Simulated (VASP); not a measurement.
# HgTe (Pm) in VASP: a series of runs

The runs below take HgTe through single point, with PBE.

All numbers are computed with VASP 6.6.1; they aren't measurements. Logs are shortened: lines on timing, memory, paths and dates and some standing lists are left out, and cuts for length are marked.

### Step 1. The cell of the first run

Symmetry: Pm, No. 6, monoclinic system. The conventional cell has a = 4.572 Å, b = 5.878 Å, c = 4.572 Å, α = 90.00°, β = 99.08°, γ = 90.00°. Hg (site symmetry m) has 5 Te at 2.80 to 3.19 Å within 3.7 Å. Within 3.9 Å of Hg (site symmetry m) lie 5 Te at 3.00 to 3.05 Å and 2 Hg at 3.76 Å. Within 3.7 Å of Te (site symmetry m) lie 5 Hg at 2.80 to 3.19 Å. Within 3.9 Å of Te (site symmetry m) lie 5 Hg at 3.00 to 3.05 Å.

### Step 2. Single point, PBE (atom 1 (Hg) moved -0.200 Å along Cartesian [1 0 0])

The input, INCAR:

```
SYSTEM = HgTe
PREC = Accurate
ENCUT = 520
EDIFF = 1E-7
ISMEAR = 0
SIGMA = 0.15
LREAL = .False.
LASPH = .True.
NELM = 80
ALGO = Normal
ISIF = 2
LWAVE = .False.
LCHARG = .True.
GGA = PE
LELF = .True.
LVHAR = .True.
NBANDS = 26
```

The input, KPOINTS:

```
regular mesh
0
Gamma
  10 10 8
  0 0 0
```

The input, POSCAR:

```
HgTe
1.0
    2.9664296394     -3.4783879297      0.0000000000
    2.9664296394      3.4783879297      0.0000000000
    0.0000000000      0.0000000000      5.8781768394
Hg Te
2 2
Direct
    0.2982339374      0.6343449456      0.7500000000
    0.6680555041      0.3319444959      0.2500000000
    0.7707545029      0.2292454971      0.7500000000
    0.2292454971      0.7707545029      0.2500000000
```

Potentials or basis: VASP PAW PBE potentials, release 64 (Hg, Te).

Launch:

```
$ cat potpaw_PBE.64/Hg/POTCAR potpaw_PBE.64/Te/POTCAR > POTCAR
$ mpirun -np 1 vasp_std > vasp.out
```

OUTCAR:

```text
SYSTEM = HgTe
   PREC = Accurate
   ENCUT = 520
   EDIFF = 1E-7
   ISMEAR = 0
   LREAL = .False.
   LASPH = .True.
   NELM = 80
   ISIF = 2
   GGA = PE

 ion  position               nearest neighbor table
   1  0.298  0.634  0.750-   3 2.80   4 3.03   4 3.03   3 3.06   3 3.19   2 3.76   2 3.76
   2  0.668  0.332  0.250-   4 3.00   4 3.00   3 3.02   3 3.02   4 3.05   1 3.76   1 3.76
   3  0.771  0.229  0.750-   1 2.80   2 3.02   2 3.02   1 3.06   1 3.19
   4  0.229  0.771  0.250-   2 3.00   2 3.00   1 3.03   1 3.03   2 3.05

  LATTYP: Found a base centered orthorhombic cell.
 ALAT       =     5.9328592788
 B/A-ratio  =     1.1725839991
 C/A-ratio  =     0.9907831221

  Lattice vectors:

 A1 = (   2.9664296394,  -3.4783879297,   0.0000000000)
 A2 = (   2.9664296394,   3.4783879297,   0.0000000000)
 A3 = (   0.0000000000,   0.0000000000,   5.8781768394)

Analysis of symmetry for initial positions (statically):
=====================================================================
 Subroutine PRICEL returns:
 Original cell was already a primitive cell.

 Routine SETGRP: Setting up the symmetry group for a
 base centered orthorhombic supercell.

 Subroutine GETGRP returns: Found  2 space group operations
 (whereof  1 operations were pure point group operations)
 out of a pool of  8 trial point group operations.

The static configuration has the point symmetry C_1 .
 The point group associated with its full space group is C_1h.

Analysis of symmetry for dynamics (positions and initial velocities):
=====================================================================
 Subroutine PRICEL returns:
 Original cell was already a primitive cell.

 Routine SETGRP: Setting up the symmetry group for a
 base centered orthorhombic supercell.

 Subroutine GETGRP returns: Found  2 space group operations
 (whereof  1 operations were pure point group operations)
 out of a pool of  8 trial point group operations.

The dynamic configuration has the point symmetry C_1 .
 The point group associated with its full space group is C_1h.

 Subroutine INISYM returns: Found  2 space group operations
 (whereof  1 operations are pure point group operations),
 and found     1 'primitive' translations

----------------------------------------------------------------------------------------

                                     Primitive cell

  volume of cell :     121.3067

  direct lattice vectors                    reciprocal lattice vectors
[... 91 lines left out ...]
   EDIFF  = 0.1E-06   stopping-criterion for ELM
   LREAL  =      F    real-space projection
   EDIFFG = 0.1E-05   stopping-criterion for IOM
   NSW    =      0    number of steps for IOM
   IBRION =     -1    ionic relax: 0-MD 1-quasi-New 2-CG
   NFREE  =      0    steps in history (QN), initial steepest desc. (CG)
   ISIF   =      2    stress and relaxation
   ISYM   =      2    0-nonsym 1-usesym 2-fastsym
   POTIM  = 0.5000    time-step for ionic-motion
   TEBEG  =    0.0;   TEEND  =   0.0 temperature during run
   PSTRESS=    0.0 pullay stress
   NELECT =      36.0000    total number of electrons
   NUPDOWN=      -1.0000    fix difference up-down
   EMIN   =  10.00;   EMAX   =-10.00  energy-range for DOS
   EFERMI =   0.00;   METHOD = LEGACY
   ISMEAR =     0;   SIGMA  =   0.15  broadening in eV -4-tet -1-fermi 0-gaus
   EFERMI_NEDOS =   21; number of points for ismear=-14 and -15
   IALGO  =     38    algorithm
   IMIX   =      4    mixing-type and parameters
     AMIX     =   0.40;   BMIX     =  1.00
     AMIX_MAG =   1.60;   BMIX_MAG =  1.00
  volume/ion in A,a.u.               =      30.33       204.65
  Fermi-wavevector in a.u.,A,eV,Ry     =   1.091979  2.063540 16.223819  1.192417
  Thomas-Fermi vector in A             =   2.228235
   LORBIT       =      0    0 simple, 1 ext, 2 COOP (PROOUT), +10 PAW based schemes
   GGA     = PE    functional components
   LHFCALC =     F    Hartree Fock is set to
   AEXX    =    0.0000 exact exchange contribution
   IVDW    =     0    specifies the selected vdW correction
   LEPSILON=     F    determine dielectric tensor
   LRPA    =     F    only Hartree local field effects (RPA)
 non-spin polarized calculation
 Gauss-broadening in eV      SIGMA  =   0.15
  energy-cutoff  :      520.00
  volume of cell :      121.31
 maximum number of plane-waves:      3294
 NGX is ok and might be reduce to    36
   NGX = 17   NGY = 17   NGZ = 21

 number of electron      35.9999999 magnetization

 Free energy of the ion-electron system (eV)
  ---------------------------------------------------
  ext. energy  EPLUGINS =         0.00000000
  ---------------------------------------------------
  free energy    TOTEN  =        -6.59368185 eV

  energy without entropy =       -6.57512306  energy(sigma->0) =       -6.58440246

 E-fermi :   3.7263     XC(G=0):  -9.5159

 val. band max:        3.7171538044   @ k =  -0.3000   0.3000   0.1250
 cond. band min:       3.7333672823   @ k =   0.3000  -0.4000   0.0000
 fundamental gap:      0.0162134778
 Fermi energy:         3.7262532876

 k-point     1 :       0.0000    0.0000    0.0000
  band No.  band energies     occupation
      1      -8.0433      2.00000
      2      -7.0131      2.00000
      3      -3.0753      2.00000
      4      -2.9383      2.00000
      5      -2.9309      2.00000
      6      -2.9283      2.00000
[... 685 lines left out ...]
     25      10.4038      0.00000
     26      10.9339      0.00000

 [... further k-points ...]

------------------------ aborting loop because EDIFF is reached ----------------------------------------

  FORCE on cell =-STRESS in cart. coord.  units (eV):
  Direction    XX          YY          ZZ          XY          YZ          ZX
  --------------------------------------------------------------------------------------
  -------------------------------------------------------------------------------------
  Total        1.0084593      0.0100641      0.1269912     -0.2636365      0.0000000      0.0000000
  in kB       13.3193867      0.1329227      1.6772572     -3.4820218      0.0000000      0.0000000
  external PRESSURE =       5.0431889 kB  Pullay stress =       0.0000000 kB

 VOLUME and BASIS-vectors are now :
 -----------------------------------------------------------------------------
  energy-cutoff  :      520.00
  volume of cell :      121.31
      direct lattice vectors                 reciprocal lattice vectors
     2.966429639 -3.478387930  0.000000000     0.168552793 -0.143744749  0.000000000
     2.966429639  3.478387930  0.000000000     0.168552793  0.143744749  0.000000000
     0.000000000  0.000000000  5.878176839     0.000000000  0.000000000  0.170120775

 POSITION                                       TOTAL-FORCE (eV/Angst)
 -----------------------------------------------------------------------------------
      2.76643      1.16912      4.40863         0.598644     -0.072137      0.000000
      2.96643     -1.16912      1.46954        -0.000709      0.009715      0.000000
      2.96643     -1.88358      4.40863        -0.640842      0.062115      0.000000
      2.96643      1.88358      1.46954         0.042907      0.000308      0.000000
 -----------------------------------------------------------------------------------
    total drift:                                0.000238      0.000072      0.000000

  FREE ENERGIE OF THE ION-ELECTRON SYSTEM (eV)
  ---------------------------------------------------
  free  energy   TOTEN  =        -6.5936818470 eV

  energy  without entropy=       -6.5751230647  energy(sigma->0) =       -6.58440246
```

OSZICAR:

```text
N       E                     dE             d eps       ncg     rms          rms(c)
DAV:   1     0.233073766323E+03    0.23307E+03   -0.15998E+04 13520   0.122E+03
DAV:   2     0.446862691793E+01   -0.22861E+03   -0.21948E+03 14496   0.284E+02
DAV:   3    -0.687555808051E+01   -0.11344E+02   -0.11220E+02 16182   0.630E+01
DAV:   4    -0.700995651552E+01   -0.13440E+00   -0.13422E+00 16762   0.605E+00
DAV:   5    -0.701140241760E+01   -0.14459E-02   -0.14459E-02 15686   0.628E-01    0.951E+00
DAV:   6    -0.660125269600E+01    0.41015E+00   -0.95009E-01 14352   0.977E+00    0.754E+00
DAV:   7    -0.659609351137E+01    0.51592E-02   -0.25015E-01 14652   0.256E+00    0.273E+00
DAV:   8    -0.659381835243E+01    0.22752E-02   -0.26172E-02 14054   0.151E+00    0.567E-01
DAV:   9    -0.659369845302E+01    0.11990E-03   -0.36223E-03 15028   0.564E-01    0.101E-01
DAV:  10    -0.659366999602E+01    0.28457E-04   -0.27898E-04 14162   0.167E-01    0.424E-02
DAV:  11    -0.659369132372E+01   -0.21328E-04   -0.13428E-04 14976   0.870E-02    0.485E-02
DAV:  12    -0.659368256467E+01    0.87590E-05   -0.24825E-05 13960   0.449E-02    0.247E-02
DAV:  13    -0.659368192066E+01    0.64402E-06   -0.34292E-06 14744   0.822E-03    0.975E-03
DAV:  14    -0.659368178800E+01    0.13266E-06   -0.49349E-07 14030   0.623E-03    0.370E-03
DAV:  15    -0.659368184702E+01   -0.59023E-07   -0.28674E-08  7196   0.128E-03
   1 F= -.65936818E+01 E0= -.65844025E+01  d E =-.185588E-01
```

It took 7.7 min on 1 thread of Intel Xeon Platinum 8488C (Sapphire Rapids), shared host; peak memory 0.77 GiB.

Results:

* Free energy: -6.5937 eV
* Pressure: 0.5 GPa
* Largest force: 0.644 eV/Å
* Band gap on the k mesh: zero (band 18 reaches 4.23 eV, above the bottom of band 19 at 2.18 eV)

Forces in eV/Å, atoms in the order of the input:
```
Hg   0.599 -0.072  0.000
Hg  -0.001  0.010  0.000
Te  -0.641  0.062  0.000
Te   0.043  0.000  0.000
```

Stress tensor (GPa, compression positive):
```
 1.33 -0.35  0.00
-0.35  0.01  0.00
 0.00  0.00  0.17
```

Levels at points of the mesh, in eV from the Fermi level:
```csv
k point,band 14,band 15,band 16,band 17,band 18,band 19,band 20,band 21,band 22,band 23
"(0.00, 0.00, 0.00)",-2.80,-2.36,-2.19,-0.86,-0.46,-0.36,-0.08,4.14,5.49,6.48
"(0.50, 0.00, 0.00)",-4.01,-2.31,-1.96,-0.71,-0.59,1.56,2.58,3.43,4.56,5.36
"(0.00, 0.50, 0.00)",-3.84,-2.52,-1.78,-0.69,-0.61,1.55,2.65,3.20,4.45,5.19
"(0.50, 0.50, 0.00)",-3.91,-2.24,-2.14,-1.86,-1.63,-1.55,-1.12,3.70,5.35,7.45
"(0.00, 0.00, 0.50)",-3.48,-1.74,-1.72,-0.96,-0.94,1.46,1.49,4.75,4.90,5.22
"(0.50, 0.00, 0.50)",-5.23,-0.86,-0.80,0.34,0.44,2.09,2.32,3.85,3.91,4.67
"(0.00, 0.50, 0.50)",-5.16,-0.72,-0.71,0.43,0.44,1.95,2.13,3.78,3.90,4.55
"(0.50, 0.50, 0.50)",-4.36,-2.86,-2.81,-2.77,-2.74,2.15,2.18,5.38,5.39,6.64
```

Caveat: the cell differs from its parent crystal (atom 1 (Hg) moved -0.200 Å along Cartesian [1 0 0]); spin-orbit coupling is left out, which moves the levels of the heavy elements.

(Continued in part 2 of 2.)
